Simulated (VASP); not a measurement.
# LiH: single point with LDA

The system is LiH, a slab with vacuum.

```
Li H
1.0
     3.08758    0.00000    0.00000
    -1.54379    2.67392    0.00000
     0.00000    0.00000   24.60000
Li H
1 1
Direct
  0.33333 0.66667 0.33333
  0.66667 0.33333 0.33333
```

* Program: VASP 6.6.1
* Task: single point
* Functional: LDA
* Potentials or basis: VASP PAW LDA potentials, release 64 (Li_sv, H)
* Cutoff: 520 eV
* k mesh: 12 × 12 × 1
* Occupations: gaussian, width 0.01 eV
* Spin: no spin polarisation

```
Band gap on the k mesh                 : 3.31 eV (least direct gap 5.24 eV)
Ionisation potential of the upper face : 5.47 eV
```

Levels at points of the mesh, in eV from the valence-band top:
```
           k point  band 1  band 2  band 3  band 4  band 5  band 6
(0.00, 0.00, 0.00)  -42.61   -1.93    3.31    5.20    5.62    5.73
(0.50, 0.00, 0.00)  -42.60   -0.38    5.86    8.11    8.95   10.23
```

It took 50 s on 1 thread of Intel Xeon 8481C, with other jobs on the host, peak memory 0.25 GiB.
